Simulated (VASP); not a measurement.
# NaB2 (Fd-3m) in VASP: further runs

Runs on NaB2. Level: PBE. Tasks: single point.

Everything below comes from runs of VASP 6.6.1. Logs are shortened: lines on timing, memory, paths and dates and some standing lists are left out, and cuts for length are marked.

### Step 1. The cell of the first run

Symmetry: Fd-3m, No. 227, cubic system. Conventional cell: a = 6.758 Å, b = 6.758 Å, c = 6.758 Å, α = 90.00°, β = 90.00°, γ = 90.00°. Na (site symmetry -43m) has 12 B at 2.80 Å and 4 Na at 2.93 Å within 3.7 Å. Within 3.2 Å of B (site symmetry -3m) lie 6 B at 2.39 Å and 6 Na at 2.80 Å.

The cell was generated, and may not be a known phase.

### Step 2. Single point, PBE

INCAR

```
PREC = Accurate
ENCUT = 500
EDIFF = 1E-6
ISMEAR = 0
SIGMA = 0.1
LREAL = False
LASPH = True
NELM = 120
ALGO = Normal
ISIF = 2
LWAVE = False
LCHARG = False
GGA = PE
NBANDS = 22
GGA_COMPAT = False
```

KPOINTS

```
regular mesh
0
Gamma
  4 4 4
```

POSCAR

```
NaB2
1.0
    0.0000000000      3.3791307800      3.3791307800
    3.3791307800      0.0000000000      3.3791307800
    3.3791307800      3.3791307800      0.0000000000
Na B
2 4
Direct
    0.0000000000      0.0000000000      0.0000000000
    0.2500000000      0.2500000000      0.2500000000
    0.6250000000      0.6250000000      0.6250000000
    0.1250000000      0.6250000000      0.6250000000
    0.6250000000      0.6250000000      0.1250000000
    0.6250000000      0.1250000000      0.6250000000
```

Potentials or basis: VASP PAW PBE potentials, release 64 (Na_pv, B).

On the command line:

```console
$ cat potpaw_PBE.64/Na_pv/POTCAR potpaw_PBE.64/B/POTCAR > POTCAR
$ mpirun -np 1 vasp_std > vasp.out
```

OUTCAR:

```text
PREC = Accurate
   ENCUT = 500
   EDIFF = 1E-6
   ISMEAR = 0
   LREAL = False
   LASPH = True
   NELM = 120
   ISIF = 2
   GGA = PE

 ion  position               nearest neighbor table
   1  0.000  0.000  0.000-
   2  0.250  0.250  0.250-
   3  0.625  0.625  0.625-
   4  0.125  0.625  0.625-
   5  0.625  0.625  0.125-
   6  0.625  0.125  0.625-

  LATTYP: Found a face centered cubic cell.
 ALAT       =     6.7582615600

  Lattice vectors:

 A1 = (   0.0000000000,   3.3791307800,   3.3791307800)
 A2 = (   3.3791307800,   0.0000000000,   3.3791307800)
 A3 = (   3.3791307800,   3.3791307800,   0.0000000000)

Analysis of symmetry for initial positions (statically):
=====================================================================
 Subroutine PRICEL returns:
 Original cell was already a primitive cell.

 Routine SETGRP: Setting up the symmetry group for a
 face centered cubic supercell.

 Subroutine GETGRP returns: Found 48 space group operations
 (whereof 24 operations were pure point group operations)
 out of a pool of 48 trial point group operations.

The static configuration has the point symmetry T_d .
 The point group associated with its full space group is O_h .

Analysis of symmetry for dynamics (positions and initial velocities):
=====================================================================
 Subroutine PRICEL returns:
 Original cell was already a primitive cell.

 Routine SETGRP: Setting up the symmetry group for a
 face centered cubic supercell.

 Subroutine GETGRP returns: Found 48 space group operations
 (whereof 24 operations were pure point group operations)
 out of a pool of 48 trial point group operations.

The dynamic configuration has the point symmetry T_d .
 The point group associated with its full space group is O_h .

 Subroutine INISYM returns: Found 48 space group operations
 (whereof 24 operations are pure point group operations),
 and found     1 'primitive' translations

----------------------------------------------------------------------------------------

                                     Primitive cell

  volume of cell :      77.1694

  direct lattice vectors                    reciprocal lattice vectors
     0.000000000  3.379130780  3.379130780    -0.147967046  0.147967046  0.147967046
     3.379130780  0.000000000  3.379130780     0.147967046 -0.147967046  0.147967046
     3.379130780  3.379130780  0.000000000     0.147967046  0.147967046 -0.147967046

  length of vectors
     4.778812578  4.778812578  4.778812578     0.256286442  0.256286442  0.256286442

  position of ions in fractional coordinates (direct lattice)
     0.000000000  0.000000000  0.000000000
     0.250000000  0.250000000  0.250000000
     0.625000000  0.625000000  0.625000000
     0.125000000  0.625000000  0.625000000
     0.625000000  0.625000000  0.125000000
     0.625000000  0.125000000  0.625000000

  ion indices of the primitive-cell ions
   primitive index   ion index
                 1           1
                 2           2
                 3           3
                 4           4
                 5           5
                 6           6

----------------------------------------------------------------------------------------

 KPOINTS: regular mesh

Automatic generation of k-mesh.
 Grid dimensions read from file:
 generate k-points for:    4    4    4

 Generating k-lattice:

  Cartesian coordinates                     Fractional coordinates (reciprocal lattice)
    -0.036991762  0.036991762  0.036991762     0.250000000  0.000000000  0.000000000
     0.036991762 -0.036991762  0.036991762     0.000000000  0.250000000  0.000000000
     0.036991762  0.036991762 -0.036991762     0.000000000  0.000000000  0.250000000

  Length of vectors
     0.064071610  0.064071610  0.064071610

  Shift w.r.t. Gamma in fractional coordinates (k-lattice)
     0.000000000  0.000000000  0.000000000

 Subroutine IBZKPT returns following result:
 ===========================================

 Found      8 irreducible k-points:

 Following reciprocal coordinates:
            Coordinates               Weight
  0.000000  0.000000  0.000000      1.000000
  0.250000  0.000000  0.000000      8.000000
  0.500000  0.000000  0.000000      4.000000
  0.250000  0.250000  0.000000      6.000000
  0.500000  0.250000  0.000000     24.000000
 -0.250000  0.250000  0.000000     12.000000
  0.500000  0.500000  0.000000      3.000000
 -0.250000  0.500000  0.250000      6.000000
   k-points           NKPTS =      8   k-points in BZ     NKDIM =      8   number of bands    NBANDS=     22
   number of dos      NEDOS =    301   number of ions     NIONS =      6
   total plane-waves  NPLWV =  46656
   dimension x,y,z NGX =    36 NGY =   36 NGZ =   36
   dimension x,y,z NGXF=    72 NGYF=   72 NGZF=   72
   ions per type =               2   4
   NGX,Y,Z   is equivalent  to a cutoff of  12.52, 12.52, 12.52 a.u.
   NGXF,Y,Z  is equivalent  to a cutoff of  25.05, 25.05, 25.05 a.u.
 SYSTEM =  unknown system
   PREC   = accura    normal or accurate (medium, high low for compatibility)
   ISTART =      0    job   : 0-new  1-cont  2-samecut
   ICHARG =      2    charge: 1-file 2-atom 10-const
   ISPIN  =      1    spin polarized calculation?
   LNONCOLLINEAR =      F non collinear calculations
   LSORBIT =      F    spin-orbit coupling
   LASPH  =      T    aspherical Exc in radial PAW
   ENCUT  =  500.0 eV  36.75 Ry    6.06 a.u.   8.71  8.71  8.71*2*pi/ulx,y,z
   NELM   =    120;   NELMIN=  2; NELMDL= -5     # of ELM steps
   EDIFF  = 0.1E-05   stopping-criterion for ELM
   LREAL  =      F    real-space projection
   EDIFFG = 0.1E-04   stopping-criterion for IOM
   NSW    =      0    number of steps for IOM
   IBRION =     -1    ionic relax: 0-MD 1-quasi-New 2-CG
   NFREE  =      0    steps in history (QN), initial steepest desc. (CG)
   ISIF   =      2    stress and relaxation
   ISYM   =      2    0-nonsym 1-usesym 2-fastsym
   POTIM  = 0.5000    time-step for ionic-motion
   TEBEG  =    0.0;   TEEND  =   0.0 temperature during run
   PSTRESS=    0.0 pullay stress
   NELECT =      26.0000    total number of electrons
   NUPDOWN=      -1.0000    fix difference up-down
   EMIN   =  10.00;   EMAX   =-10.00  energy-range for DOS
   EFERMI =   0.00;   METHOD = LEGACY
   ISMEAR =     0;   SIGMA  =   0.10  broadening in eV -4-tet -1-fermi 0-gaus
   EFERMI_NEDOS =   21; number of points for ismear=-14 and -15
   IALGO  =     38    algorithm
   IMIX   =      4    mixing-type and parameters
     AMIX     =   0.40;   BMIX     =  1.00
     AMIX_MAG =   1.60;   BMIX_MAG =  1.00
  volume/ion in A,a.u.               =      12.86        86.79
  Fermi-wavevector in a.u.,A,eV,Ry     =   1.139159  2.152698 17.656047  1.297683
  Thomas-Fermi vector in A             =   2.275863
   LORBIT       =      0    0 simple, 1 ext, 2 COOP (PROOUT), +10 PAW based schemes
   GGA     = PE    functional components
   LHFCALC =     F    Hartree Fock is set to
   AEXX    =    0.0000 exact exchange contribution
   IVDW    =     0    specifies the selected vdW correction
   LEPSILON=     F    determine dielectric tensor
   LRPA    =     F    only Hartree local field effects (RPA)
 non-spin polarized calculation
 Gauss-broadening in eV      SIGMA  =   0.10
  energy-cutoff  :      500.00
  volume of cell :       77.17
 maximum number of plane-waves:      1964
 NGX is ok and might be reduce to    36

 number of electron      25.9999999 magnetization

 Free energy of the ion-electron system (eV)
  ---------------------------------------------------
  ext. energy  EPLUGINS =         0.00000000
  ---------------------------------------------------
  free energy    TOTEN  =       -20.69374275 eV

  energy without entropy =      -20.68415100  energy(sigma->0) =      -20.68894687

 E-fermi :   2.9456     XC(G=0):  -9.8156

 val. band max:        2.8147116961   @ k =  -0.2500   0.5000   0.2500
 cond. band min:       3.0430411141   @ k =  -0.2500   0.2500   0.0000
 fundamental gap:      0.2283294180
 Fermi energy:         2.9456017123

 k-point     1 :       0.0000    0.0000    0.0000
  band No.  band energies     occupation
      1     -20.5110      2.00000
      2     -20.5110      2.00000
      3     -20.5110      2.00000
      4     -20.4192      2.00000
      5     -20.4192      2.00000
      6     -20.4192      2.00000
[... 14 lines left out ...]
     21       9.9633      0.00000
     22       9.9633      0.00000

 k-point     2 :       0.2500    0.0000    0.0000
  band No.  band energies     occupation
      1     -20.5191      2.00000
      2     -20.5191      2.00000
      3     -20.5168      2.00000
      4     -20.4189      2.00000
      5     -20.4118      2.00000
      6     -20.4118      2.00000
[... 14 lines left out ...]
     21      10.0155      0.00000
     22      10.0187      0.00000

 k-point     3 :       0.5000    0.0000    0.0000
  band No.  band energies     occupation
      1     -20.5261      2.00000
      2     -20.5261      2.00000
      3     -20.5233      2.00000
      4     -20.4178      2.00000
      5     -20.4055      2.00000
      6     -20.4055      2.00000
[... 14 lines left out ...]
     21      10.0755      0.00000
     22      11.4782      0.00000

 k-point     4 :       0.2500    0.2500    0.0000
  band No.  band energies     occupation
      1     -20.5281      2.00000
      2     -20.5281      2.00000
      3     -20.4997      2.00000
      4     -20.4359      2.00000
      5     -20.4039      2.00000
      6     -20.4039      2.00000
[... 14 lines left out ...]
     21       9.8524      0.00000
     22      10.6042      0.00000

 k-point     5 :       0.5000    0.2500    0.0000
  band No.  band energies     occupation
      1     -20.5420      2.00000
      2     -20.5344      2.00000
      3     -20.4929      2.00000
      4     -20.4443      2.00000
      5     -20.3983      2.00000
      6     -20.3944      2.00000
[... 14 lines left out ...]
     21       9.8442      0.00000
     22      10.0138      0.00000

 k-point     6 :      -0.2500    0.2500    0.0000
  band No.  band energies     occupation
      1     -20.5406      2.00000
      2     -20.5262      2.00000
      3     -20.5022      2.00000
      4     -20.4338      2.00000
      5     -20.4054      2.00000
      6     -20.3960      2.00000
[... 14 lines left out ...]
     21       9.7136      0.00000
     22      10.0992      0.00000

 k-point     7 :       0.5000    0.5000    0.0000
  band No.  band energies     occupation
      1     -20.5419      2.00000
      2     -20.5419      2.00000
      3     -20.4704      2.00000
      4     -20.4704      2.00000
      5     -20.3920      2.00000
      6     -20.3920      2.00000
[... 14 lines left out ...]
     21      11.2659      0.00000
     22      11.2659      0.00000

 k-point     8 :      -0.2500    0.5000    0.2500
  band No.  band energies     occupation
      1     -20.5431      2.00000
      2     -20.5431      2.00000
      3     -20.4684      2.00000
      4     -20.4684      2.00000
      5     -20.3927      2.00000
      6     -20.3927      2.00000
[... 14 lines left out ...]
     21       9.8307      0.00000
     22       9.8307      0.00000

------------------------ aborting loop because EDIFF is reached ----------------------------------------

  FORCE on cell =-STRESS in cart. coord.  units (eV):
  Direction    XX          YY          ZZ          XY          YZ          ZX
  --------------------------------------------------------------------------------------
  -------------------------------------------------------------------------------------
  Total       -9.1015432     -9.1015432     -9.1015432      0.0000000      0.0000000      0.0000000
  in kB     -188.9646728   -188.9646728   -188.9646728      0.0000000      0.0000000      0.0000000
  external PRESSURE =    -188.9646728 kB  Pullay stress =       0.0000000 kB

 VOLUME and BASIS-vectors are now :
 -----------------------------------------------------------------------------
  energy-cutoff  :      500.00
  volume of cell :       77.17
      direct lattice vectors                 reciprocal lattice vectors
     0.000000000  3.379130780  3.379130780    -0.147967046  0.147967046  0.147967046
     3.379130780  0.000000000  3.379130780     0.147967046 -0.147967046  0.147967046
     3.379130780  3.379130780  0.000000000     0.147967046  0.147967046 -0.147967046

 POSITION                                       TOTAL-FORCE (eV/Angst)
 -----------------------------------------------------------------------------------
      0.00000      0.00000      0.00000         0.000000      0.000000      0.000000
      1.68957      1.68957      1.68957        -0.000000     -0.000000     -0.000000
      4.22391      4.22391      4.22391        -0.000000     -0.000000      0.000000
      4.22391      2.53435      2.53435        -0.000000     -0.000000      0.000000
      2.53435      2.53435      4.22391        -0.000000     -0.000000      0.000000
      2.53435      4.22391      2.53435        -0.000000     -0.000000      0.000000
 -----------------------------------------------------------------------------------
    total drift:                                0.000000     -0.000000      0.000000

  FREE ENERGIE OF THE ION-ELECTRON SYSTEM (eV)
  ---------------------------------------------------
  free  energy   TOTEN  =       -20.6937427539 eV

  energy  without entropy=      -20.6841509957  energy(sigma->0) =      -20.68894687
```

Run time: 9 s. Hardware: 1 thread of Intel Xeon (Emerald Rapids), shared host; peak memory 0.19 GiB.

Results:

```yaml
Free_energy: -20.6937 eV
Pressure: -18.9 GPa
Band_gap_on_the_k_mesh: zero (bands 13 and 14 overlap by 4.58 eV)
```

Levels at points of the mesh, in eV from the Fermi level:
```tsv
k point	band 10	band 11	band 12	band 13	band 14	band 15	band 16	band 17
(0.00, 0.00, 0.00)	-2.38	-2.38	-2.22	-2.22	-2.22	-0.29	-0.29	4.06
(0.50, 0.00, 0.00)	-3.51	-3.51	-1.59	-1.59	2.26	2.26	3.07	3.07
(0.50, 0.50, 0.00)	-4.53	-2.81	-2.81	2.37	2.37	2.46	2.46	3.37
```

Caveat: the k points lie up to 0.40 Å⁻¹ apart, too coarse for converged energies and pressures of a metal.

### Step 3. Single point, PBE

This run uses another cell than the first one, of 9.33 Å³/atom.

INCAR

```
PREC = Accurate ; ENCUT = 500
EDIFF = 1E-6 ; ISMEAR = 0
SIGMA = 0.1 ; LREAL = False
LASPH = True ; NELM = 120
ALGO = Normal ; ISIF = 2
LWAVE = False ; LCHARG = True
GGA = PE ; LELF = True
LVHAR = True ; NBANDS = 22
GGA_COMPAT = False
```

KPOINTS

```
Automatic mesh
0
Gamma
  10 10 10
```

Edit POSCAR of step 2 so:

```diff
@@ -2,5 +2,5 @@
 1.0
-    0.0000000000      3.3791307800      3.3791307800
-    3.3791307800      0.0000000000      3.3791307800
-    3.3791307800      3.3791307800      0.0000000000
+    0.0000000000      3.0364244191      3.0364244191
+    3.0364244191      0.0000000000      3.0364244191
+    3.0364244191      3.0364244191      0.0000000000
 Na B
```

Potentials or basis: VASP PAW PBE potentials, release 64 (Na_pv, B).

On the command line:

```console
$ cat potpaw_PBE.64/Na_pv/POTCAR potpaw_PBE.64/B/POTCAR > POTCAR
$ mpirun -np 1 vasp_std > vasp.out
```

OUTCAR:

```text
PREC = Accurate
   ENCUT = 500
   EDIFF = 1E-6
   ISMEAR = 0
   LREAL = False
   LASPH = True
   NELM = 120
   ISIF = 2
   GGA = PE

 ion  position               nearest neighbor table
   1  0.000  0.000  0.000-   2 2.63   2 2.63   2 2.63   2 2.63
   2  0.250  0.250  0.250-   1 2.63   1 2.63   1 2.63   1 2.63
   3  0.625  0.625  0.625-   4 2.15   5 2.15   6 2.15   5 2.15   6 2.15   4 2.15
   4  0.125  0.625  0.625-   3 2.15   5 2.15   6 2.15   3 2.15   5 2.15   6 2.15
   5  0.625  0.625  0.125-   3 2.15   3 2.15   4 2.15   6 2.15   6 2.15   4 2.15
   6  0.625  0.125  0.625-   3 2.15   5 2.15   3 2.15   4 2.15   5 2.15   4 2.15

[... 807 lines left out ...]
  -------------------------------------------------------------------------------------
  Total        0.0707192      0.0707192      0.0707192     -0.0000000     -0.0000000      0.0000000
  in kB        2.0236259      2.0236259      2.0236259     -0.0000000     -0.0000000      0.0000000
  external PRESSURE =       2.0236259 kB  Pullay stress =       0.0000000 kB

 VOLUME and BASIS-vectors are now :
 -----------------------------------------------------------------------------
  energy-cutoff  :      500.00
  volume of cell :       55.99
      direct lattice vectors                 reciprocal lattice vectors
     0.000000000  3.036424419  3.036424419    -0.164667362  0.164667362  0.164667362
     3.036424419  0.000000000  3.036424419     0.164667362 -0.164667362  0.164667362
     3.036424419  3.036424419  0.000000000     0.164667362  0.164667362 -0.164667362

 POSITION                                       TOTAL-FORCE (eV/Angst)
 -----------------------------------------------------------------------------------
      0.00000      0.00000      0.00000        -0.000000     -0.000000     -0.000000
      1.51821      1.51821      1.51821         0.000000      0.000000      0.000000
      3.79553      3.79553      3.79553        -0.000000     -0.000000     -0.000000
      3.79553      2.27732      2.27732        -0.000000     -0.000000     -0.000000
      2.27732      2.27732      3.79553        -0.000000     -0.000000     -0.000000
      2.27732      3.79553      2.27732        -0.000000     -0.000000     -0.000000
 -----------------------------------------------------------------------------------
    total drift:                               -0.000000      0.000000      0.000000

  FREE ENERGIE OF THE ION-ELECTRON SYSTEM (eV)
  ---------------------------------------------------
  free  energy   TOTEN  =       -22.5866206326 eV

  energy  without entropy=      -22.5776027726  energy(sigma->0) =      -22.58211170
```

OSZICAR:

```text
N       E                     dE             d eps       ncg     rms          rms(c)
DAV:   1     0.188790327745E+03    0.18879E+03   -0.12715E+04  2138   0.133E+03
DAV:   2    -0.101381336632E+02   -0.19893E+03   -0.19105E+03  2174   0.366E+02
DAV:   3    -0.227608839933E+02   -0.12623E+02   -0.12406E+02  2580   0.859E+01
DAV:   4    -0.230106998958E+02   -0.24982E+00   -0.24870E+00  2580   0.116E+01
DAV:   5    -0.230143013075E+02   -0.36014E-02   -0.36006E-02  2450   0.143E+00    0.288E+00
DAV:   6    -0.226986816650E+02    0.31562E+00   -0.30294E-01  3126   0.471E+00    0.174E+00
DAV:   7    -0.225876566277E+02    0.11103E+00   -0.31290E-01  3212   0.414E+00    0.473E-01
DAV:   8    -0.225867465562E+02    0.91007E-03   -0.19990E-02  2272   0.142E+00    0.672E-02
DAV:   9    -0.225866235603E+02    0.12300E-03   -0.96299E-04  2930   0.483E-01    0.307E-02
DAV:  10    -0.225866195719E+02    0.39884E-05   -0.87255E-05  2590   0.796E-02    0.904E-03
DAV:  11    -0.225866208192E+02   -0.12473E-05   -0.40374E-06  2500   0.160E-02    0.133E-03
DAV:  12    -0.225866206326E+02    0.18659E-06   -0.21321E-07  1502   0.309E-03
   1 F= -.22586621E+02 E0= -.22582112E+02  d E =-.901786E-02
```

stdout:

```text
POSCAR found type information on POSCAR NaB
 POSCAR found :  2 types and       6 ions
 scaLAPACK will be used
 LDA part: xc-table for (Slater+PW92), standard interpolation
 POSCAR, INCAR and KPOINTS ok, starting setup
 FFT: planning ... GRIDC
 FFT: planning ... GRID_SOFT
 FFT: planning ... GRID
 WAVECAR not read
 entering main loop
```

It took 20 s on 1 thread of Intel Xeon 8481C, shared host; peak memory 0.19 GiB.

Results:

```yaml
Free_energy: -22.5866 eV
Pressure: 0.2 GPa
Band_gap_on_the_k_mesh: zero (bands 13 and 14 overlap by 4.40 eV)
```

The gap in the log of VASP goes by the Fermi energy; the results here count the filled bands.